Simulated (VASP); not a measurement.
# Tl2SnAs2Se6 (P1) in VASP: single point with r2SCAN

Aim: the single point of Tl2SnAs2Se6 with r2SCAN.

Program: VASP 6.6.1. These are calculated values, not measurements. Logs are shortened: lines on timing, memory, paths and dates and some standing lists are left out, and cuts for length are marked.

**1. The cell of the first run**

The typed cell holds 11 atoms: a = 6.808 Å, b = 6.757 Å, c = 7.328 Å, α = 89.73°, β = 90.29°, γ = 119.71°.

**2. Single point, r2SCAN**

File POSCAR:

```
Tl2SnAs2Se6
1.0
    6.8080930700      0.0320542500     -0.0174471000
   -3.3762869000      5.8533428800      0.0159324600
   -0.0187109500      0.0089272500      7.3277085600
Sn Tl As Se
1 2 2 6
Direct
    0.0005900000      0.0248030000      0.9720230000
    0.3627720000      0.6770660000      0.4088420000
    0.6781110000      0.3273010000      0.6061340000
    0.3473810000      0.6451710000      0.9109730000
    0.6197930000      0.2972170000      0.0592120000
    0.2487560000      0.3634520000      0.7849140000
    0.6683830000      0.8517600000      0.7487050000
    0.1145110000      0.7936530000      0.7512200000
    0.7907670000      0.6508100000      0.1686410000
    0.2993850000      0.1235990000      0.2330140000
    0.8948100000      0.2092160000      0.2083000000
```

File INCAR.step1:

```
SYSTEM = Tl2SnAs2Se6
ALGO = Normal
EDIFF = 1E-4
ENCUT = 520
GGA = PE
ISMEAR = -5
LASPH = .TRUE.
LCHARG = .FALSE.
LREAL = .FALSE.
LWAVE = .TRUE.
NBANDS = 54
NELM = 100
PREC = Accurate
SIGMA = 0.0689
```

File INCAR.step2:

```
SYSTEM = Tl2SnAs2Se6
ALGO = Normal
EDIFF = 1E-7
ENCUT = 520
ISIF = 2
ISMEAR = 1
ISTART = 1
LASPH = .TRUE.
LCHARG = .FALSE.
LMIXTAU = .TRUE.
LORBIT = 11
LREAL = .FALSE.
LWAVE = .FALSE.
METAGGA = R2SCAN
NBANDS = 54
NELM = 100
PREC = Accurate
SIGMA = 0.0689
```

File KPOINTS:

```
k-points
0
G
  3 3 3
  0 0 0
```

Potentials or basis: VASP PAW PBE potentials, release 64 (Sn_d, Tl_d, As, Se).

Command:

```
> cat potpaw_PBE.64/Sn_d/POTCAR potpaw_PBE.64/Tl_d/POTCAR potpaw_PBE.64/As/POTCAR potpaw_PBE.64/Se/POTCAR > POTCAR
> cp INCAR.step1 INCAR
> mpirun -np 1 vasp_std > vasp.out
> cp INCAR.step2 INCAR
> mpirun -np 1 vasp_std > vasp.out
```

OUTCAR:

```text
SYSTEM = Tl2SnAs2Se6
   EDIFF = 1E-7
   ENCUT = 520
   ISIF = 2
   ISMEAR = 1
   ISTART = 1
   LASPH = .TRUE.
   LORBIT = 11
   LREAL = .FALSE.
   METAGGA = R2SCAN
   NELM = 100
   PREC = Accurate

 ion  position               nearest neighbor table
   1  0.001  0.025  0.972-  11 2.45   6 2.48   7 2.55  10 2.62   8 2.63   9 2.63
   2  0.363  0.677  0.409-   7 3.08   6 3.32   8 3.34   3 4.08
   3  0.678  0.327  0.606-   8 3.26   6 3.33   5 3.34   7 3.34   2 4.08
   4  0.347  0.645  0.911-   6 1.92   7 2.26   8 2.54
   5  0.620  0.297  0.059-   9 2.23  10 2.29  11 2.48   3 3.34
   6  0.249  0.363  0.785-   4 1.92   1 2.48   2 3.32   3 3.33
   7  0.668  0.852  0.749-   4 2.26   1 2.55   2 3.08   3 3.34
   8  0.115  0.794  0.751-   4 2.54   1 2.63   3 3.26   2 3.34
   9  0.791  0.651  0.169-   5 2.23   1 2.63
  10  0.299  0.124  0.233-   5 2.29   1 2.62
  11  0.895  0.209  0.208-   1 2.45   5 2.48

  LATTYP: Found a triclinic cell.
 ALAT       =     6.8081908850
 B/A-ratio  =     1.0006872517
 C/A-ratio  =     1.0763120498
 COS(alpha) =     0.0004561188
 COS(beta)  =     0.0051103218
 COS(gamma) =     0.5077845896

  Lattice vectors:

 A1 = (  -6.8080930700,  -0.0320542500,   0.0174471000)
 A2 = (  -3.4318061700,  -5.8853971300,   0.0015146400)
 A3 = (  -0.0187109500,   0.0089272500,   7.3277085600)

Analysis of symmetry for initial positions (statically):
=====================================================================
 Subroutine PRICEL returns:
 Original cell was already a primitive cell.

 Routine SETGRP: Setting up the symmetry group for a
 triclinic supercell.

 Subroutine GETGRP returns: Found  1 space group operations
 (whereof  1 operations were pure point group operations)
 out of a pool of  2 trial point group operations.

The static configuration has the point symmetry C_1 .

Analysis of symmetry for dynamics (positions and initial velocities):
=====================================================================
 Subroutine PRICEL returns:
 Original cell was already a primitive cell.

 Routine SETGRP: Setting up the symmetry group for a
 triclinic supercell.

 Subroutine GETGRP returns: Found  1 space group operations
 (whereof  1 operations were pure point group operations)
 out of a pool of  2 trial point group operations.

The dynamic configuration has the point symmetry C_1 .

 Subroutine INISYM returns: Found  1 space group operations
 (whereof  1 operations are pure point group operations),
 and found     1 'primitive' translations

----------------------------------------------------------------------------------------

                                     Primitive cell

  volume of cell :     292.8006

  direct lattice vectors                    reciprocal lattice vectors
     6.808093070  0.032054250 -0.017447100     0.146486880  0.084494865  0.000271108
    -3.376286900  5.853342880  0.015932460    -0.000802730  0.170380091 -0.000209622
    -0.018710950  0.008927250  7.327708560     0.000350527 -0.000169273  0.136469411

  length of vectors
     6.808190885  6.757306412  7.327737887     0.169109023  0.170382111  0.136469966

  position of ions in fractional coordinates (direct lattice)
     0.000590000  0.024803000  0.972023000
     0.362772000  0.677066000  0.408842000
     0.678111000  0.327301000  0.606134000
     0.347381000  0.645171000  0.910973000
     0.619793000  0.297217000  0.059212000
     0.248756000  0.363452000  0.784914000
     0.668383000  0.851760000  0.748705000
     0.114511000  0.793653000  0.751220000
     0.790767000  0.650810000  0.168641000
     0.299385000  0.123599000  0.233014000
     0.894810000  0.209216000  0.208300000

  ion indices of the primitive-cell ions
   primitive index   ion index
                 1           1
                 2           2
                 3           3
                 4           4
                 5           5
                 6           6
                 7           7
                 8           8
[... 27 lines left out ...]

 Found     14 irreducible k-points:

 Following reciprocal coordinates:
            Coordinates               Weight
  0.000000  0.000000  0.000000      1.000000
  0.333333 -0.000000 -0.000000      2.000000
  0.000000  0.333333  0.000000      2.000000
  0.333333  0.333333  0.000000      2.000000
 -0.333333  0.333333  0.000000      2.000000
 -0.000000  0.000000  0.333333      2.000000
  0.333333 -0.000000  0.333333      2.000000
 -0.333333  0.000000  0.333333      2.000000
  0.000000  0.333333  0.333333      2.000000
  0.333333  0.333333  0.333333      2.000000
 -0.333333  0.333333  0.333333      2.000000
 -0.000000 -0.333333  0.333333      2.000000
  0.333333 -0.333333  0.333333      2.000000
 -0.333333 -0.333333  0.333333      2.000000
   k-points           NKPTS =     14   k-points in BZ     NKDIM =     14   number of bands    NBANDS=     54
   number of dos      NEDOS =    301   number of ions     NIONS =     11
   total plane-waves  NPLWV = 145800
   dimension x,y,z NGX =    54 NGY =   50 NGZ =   54
   dimension x,y,z NGXF=   108 NGYF=  100 NGZF=  108
   ions per type =               1   2   2   6
   NGX,Y,Z   is equivalent  to a cutoff of  13.19, 12.30, 12.25 a.u.
   NGXF,Y,Z  is equivalent  to a cutoff of  26.37, 24.60, 24.50 a.u.
 SYSTEM =  Tl2SnAs2Se6
   PREC   = accura    normal or accurate (medium, high low for compatibility)
   ISTART =      1    job   : 0-new  1-cont  2-samecut
   ICHARG =      0    charge: 1-file 2-atom 10-const
   ISPIN  =      1    spin polarized calculation?
   LNONCOLLINEAR =      F non collinear calculations
   LSORBIT =      F    spin-orbit coupling
   LASPH  =      T    aspherical Exc in radial PAW
   ENCUT  =  520.0 eV  38.22 Ry    6.18 a.u.  12.66 12.56 13.62*2*pi/ulx,y,z
   NELM   =    100;   NELMIN=  2; NELMDL=  0     # of ELM steps
   EDIFF  = 0.1E-06   stopping-criterion for ELM
   LREAL  =      F    real-space projection
   EDIFFG = 0.1E-05   stopping-criterion for IOM
   NSW    =      0    number of steps for IOM
   IBRION =     -1    ionic relax: 0-MD 1-quasi-New 2-CG
   NFREE  =      0    steps in history (QN), initial steepest desc. (CG)
   ISIF   =      2    stress and relaxation
   ISYM   =      2    0-nonsym 1-usesym 2-fastsym
   POTIM  = 0.5000    time-step for ionic-motion
   TEBEG  =    0.0;   TEEND  =   0.0 temperature during run
   PSTRESS=    0.0 pullay stress
   NELECT =      86.0000    total number of electrons
   NUPDOWN=      -1.0000    fix difference up-down
   EMIN   =  10.00;   EMAX   =-10.00  energy-range for DOS
   EFERMI =   0.00;   METHOD = LEGACY
   ISMEAR =     1;   SIGMA  =   0.07  broadening in eV -4-tet -1-fermi 0-gaus
   EFERMI_NEDOS =   21; number of points for ismear=-14 and -15
   IALGO  =     38    algorithm
   IMIX   =      4    mixing-type and parameters
     AMIX     =   0.40;   BMIX     =  1.00
     AMIX_MAG =   1.60;   BMIX_MAG =  1.00
  volume/ion in A,a.u.               =      26.62       179.63
  Fermi-wavevector in a.u.,A,eV,Ry     =   1.088221  2.056439 16.112350  1.184224
  Thomas-Fermi vector in A             =   2.224397
   LORBIT       =     11    0 simple, 1 ext, 2 COOP (PROOUT), +10 PAW based schemes
   METAGGA = R2SCAN    functional components
   LHFCALC =     F    Hartree Fock is set to
   AEXX    =    0.0000 exact exchange contribution
   IVDW    =     0    specifies the selected vdW correction
   LEPSILON=     F    determine dielectric tensor
   LRPA    =     F    only Hartree local field effects (RPA)
 non-spin polarized calculation
 Methfessel and Paxton  Order N= 1 SIGMA  =   0.07
  energy-cutoff  :      520.00
  volume of cell :      292.80
 maximum number of plane-waves:      7901
 NGX is ok and might be reduce to    50
   NGX = 25   NGY = 25   NGZ = 27

 number of electron      85.9999998 magnetization

 Free energy of the ion-electron system (eV)
  ---------------------------------------------------
  ext. energy  EPLUGINS =         0.00000000
  ---------------------------------------------------
  free energy    TOTEN  =      -246.06295176 eV

  energy without entropy =     -246.06602616  energy(sigma->0) =     -246.06397656

 E-fermi :   3.6788     XC(G=0):  -9.6934

 val. band max:        3.6502228299   @ k =  -0.0000   0.0000   0.3333
 cond. band min:       4.6960167346   @ k =  -0.0000   0.0000   0.3333
 fundamental gap:      1.0457939047
 Fermi energy:         3.6787571126

 k-point     1 :       0.0000    0.0000    0.0000
  band No.  band energies     occupation
      1     -18.8824      2.00000
      2     -18.8161      2.00000
      3     -18.7183      2.00000
      4     -18.6778      2.00000
      5     -18.6538      2.00000
      6     -13.4162      2.00000
[... 787 lines left out ...]
     53       8.3613      0.00000
     54       8.6590      0.00000

------------------------ aborting loop because EDIFF is reached ----------------------------------------

  FORCE on cell =-STRESS in cart. coord.  units (eV):
  Direction    XX          YY          ZZ          XY          YZ          ZX
  --------------------------------------------------------------------------------------
  -------------------------------------------------------------------------------------
  Total       13.5118806     32.9847084     19.4064548     -0.6218768      9.0068246     -4.7330628
  in kB       73.9357355    180.4892112    106.1902891     -3.4028510     49.2844942    -25.8988728
  external PRESSURE =     120.2050786 kB  Pullay stress =       0.0000000 kB

 VOLUME and BASIS-vectors are now :
 -----------------------------------------------------------------------------
  energy-cutoff  :      520.00
  volume of cell :      292.80
      direct lattice vectors                 reciprocal lattice vectors
     6.808093070  0.032054250 -0.017447100     0.146486880  0.084494865  0.000271108
    -3.376286900  5.853342880  0.015932460    -0.000802730  0.170380091 -0.000209622
    -0.018710950  0.008927250  7.327708560     0.000350527 -0.000169273  0.136469411

 POSITION                                       TOTAL-FORCE (eV/Angst)
 -----------------------------------------------------------------------------------
     -0.09791      0.15388      7.12309         0.670920     -1.929524      0.245833
      0.17617      3.97838      3.00033        -0.153907      0.015695     -0.859897
      3.50024      1.94295      4.43496         0.005649      0.039725     -0.000624
      0.16967      3.79567      6.67956        -3.513415     10.582842      7.640358
      3.21501      1.76011      0.42781         1.312514     -1.026581     -1.473917
      0.45175      2.14239      5.75307         2.127008     -9.953824     -7.822719
      1.66062      5.01375      5.48820         0.527555      1.230058     -1.958724
     -1.91405      4.65590      5.51537         0.845343     -0.265284     -0.535228
      3.18314      3.83627      1.23232        -0.565862      0.907342      2.085642
      1.61658      0.73514      1.70420         0.485241     -0.377791      1.402597
      5.38168      1.25515      1.51408        -1.741046      0.777342      1.276678
 -----------------------------------------------------------------------------------
    total drift:                                0.000267     -0.000120     -0.000081

  FREE ENERGIE OF THE ION-ELECTRON SYSTEM (eV)
  ---------------------------------------------------
  free  energy   TOTEN  =      -246.0629517585 eV

  energy  without entropy=     -246.0660261620  energy(sigma->0) =     -246.06397656

 total charge

# of ion       s       p       d       tot
------------------------------------------
    1        1.041   1.217  10.195  12.452
    2        1.302   0.153   9.656  11.112
    3        1.298   0.158   9.653  11.110
    4        1.290   1.560   0.148   2.998
    5        1.280   1.411   0.094   2.784
    6        1.477   2.644   0.099   4.220
    7        1.474   2.453   0.047   3.974
    8        1.476   2.376   0.027   3.879
    9        1.472   2.444   0.044   3.961
   10        1.479   2.404   0.042   3.925
   11        1.483   2.387   0.039   3.909
--------------------------------------------------
tot         15.072  19.208  30.045  64.325
```

It took 29 min on 1 thread of Intel Xeon Platinum 8259CL at 2.50GHz (Skylake/Cascade Lake), shared host; peak memory 0.53 GiB.

What came out:

- Free energy: -246.0630 eV
- Pressure: 12.0 GPa
- Largest force: 13.517 eV/Å
- Band gap on the k mesh: 1.05 eV
- Valence electrons inside the program's atomic spheres: Sn 12.45; Tl 11.11; As 3.00, 2.78; Se 4.22, 3.97, 3.88, 3.96, 3.92, 3.91

Forces in eV/Å, atoms in the order of the input:
```
Sn   0.671 -1.930  0.246
Tl  -0.154  0.016 -0.860
Tl   0.006  0.040 -0.001
As  -3.513 10.583  7.640
As   1.313 -1.027 -1.474
Se   2.127 -9.954 -7.823
Se   0.528  1.230 -1.959
Se   0.845 -0.265 -0.535
Se  -0.566  0.907  2.086
Se   0.485 -0.378  1.403
Se  -1.741  0.777  1.277
```

Levels at points of the mesh, in eV from the valence-band top:
| k point | band 40 | band 41 | band 42 | band 43 | band 44 | band 45 | band 46 | band 47 |
| --- | --- | --- | --- | --- | --- | --- | --- | --- |
| (0.00, 0.00, 0.00) | -0.78 | -0.70 | -0.30 | -0.18 | 1.29 | 1.79 | 2.74 | 3.06 |

Caveat: the cell stands under pressure; the PAW data sets were made with another functional, which shifts forces and pressure a little; spin-orbit coupling is left out, which moves the levels of the heavy elements; an odd mesh through Γ misses points on the zone boundary, where band edges can lie.
